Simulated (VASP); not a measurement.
LiTaO3:

```
Li Ta O
1.0
     2.56991    1.48374    4.59043
    -2.56991    1.48374    4.59043
     0.00000   -2.96747    4.59043
Li Ta O
2 2 6
Cartesian
  0.0000 0.0000 3.8432
  0.0000 0.0000 10.7288
  0.0000 0.0000 -0.0560
  0.0000 0.0000 6.8296
  -0.6359 -1.4366 5.4939
  1.5621 0.1676 5.4939
  -0.9262 1.2691 5.4939
  -1.6437 -0.2147 7.7891
  0.6359 1.5309 7.7891
  1.0078 -1.3162 7.7891
```

Base run:

| Quantity | Value |
| --- | --- |
| Program | VASP 6.6.1 |
| Functional | PBEsol |
| Potentials or basis | VASP PAW PBE potentials, release 64 (Li_sv, Ta_pv, O) |
| Cutoff | 750 eV |
| k mesh | 6 × 6 × 6 |
| Occupations | gaussian, width 0.02 eV |
| Spin | no spin polarisation |

Its results: band gap on the k mesh 3.76 eV (least direct gap 3.78 eV); pressure 0.6 GPa; largest force 0.099 eV/Å.

**Question.** The run is repeated on the same cell with these changes: functional from PBEsol to r2SCAN; cutoff from 750 eV to 830 eV. What comes out?

**Answer.** Band gap on the k mesh 4.29 eV (least direct gap 4.31 eV); pressure 1.5 GPa; largest force 0.104 eV/Å.

Caveats: the PAW data sets were made with another functional, which shifts forces and pressure a little; spin-orbit coupling is left out, which moves the levels of the heavy elements.

A k mesh can miss the band edges.

Wall-clock times with 10 atoms in the input: PBEsol single point, 3.6 min; r2SCAN single point, 23 min. They ran on one MPI rank of virtual AMD Turin. Launch command: `mpirun -np 1 vasp_std > vasp.out`. This isn't a like-for-like benchmark. The hosts were shared with other jobs.
